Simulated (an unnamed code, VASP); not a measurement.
Two plane-wave programs on CsH6

```
CELL_PARAMETERS angstrom
4.96087 0.00000 0.00000
-2.48044 4.29624 0.00000
0.00000 0.00000 4.55301
ATOMIC_POSITIONS crystal
Cs 0.00000 0.00000 0.50000
H 0.30361 0.30361 0.26629
H 0.00000 0.69639 0.26629
H 0.69639 0.00000 0.26629
H 0.00000 0.30361 0.73371
H 0.30361 0.00000 0.73371
H 0.69639 0.69639 0.73371
```

Change from the starting cell: species swapped into the MoCl6 type (P-31m, No. 162).

Alike in both runs: task relaxation of cell and atoms; functional PBE; k mesh 6 × 6 × 4; occupations gaussian, width 0.1 eV; no spin polarisation.

```csv
,VASP,unnamed code
version,VASP 6.6.1,unnamed code
potentials or method,"VASP PAW PBE potentials, release 64 (Cs_sv, H_h), cutoff 910 eV","scalar-relativistic, plane waves, PAW"
valence electrons in the cell,15,15
```

|  | VASP | unnamed code | unnamed code less VASP |
| --- | --- | --- | --- |
| gap on the k mesh at the Fermi level, each at its own relaxed structure (eV) | none | none | - |
| relaxed volume (Å³/atom) | 20.78 | 23.45 | +2.672 |
| relaxed cell length with the largest relative difference (Å) | 5.650 | 6.103 | +0.4525 |

A gap of «none» marks a metal or a gap that the smearing closes. One of these differences is far larger than is usual between the two programs; its cause wasn't traced.

Neither program's run includes spin-orbit coupling. Noted on VASP's run: the volume moved by over 15 %.

How long it took:

|  | VASP | unnamed code |
| --- | --- | --- |
| wall time | not given | 57 s |
| run on | 1 core | 1 thread |
| processor | Intel Xeon 6975P-C (Granite Rapids) | Arm Neoverse V2 |
| launch command | `mpirun -np 1 vasp_std > vasp.out` | `dft run input.yaml --threads 1 --pin off --max-ram 2048MiB --backend cpu --events-out ev --progress --plain --runs-dir out` |

Each run was timed once on a host shared with other jobs, which can slow it. The unnamed code's time covers its whole relaxation, of 24 steps. The unnamed code was a development build.
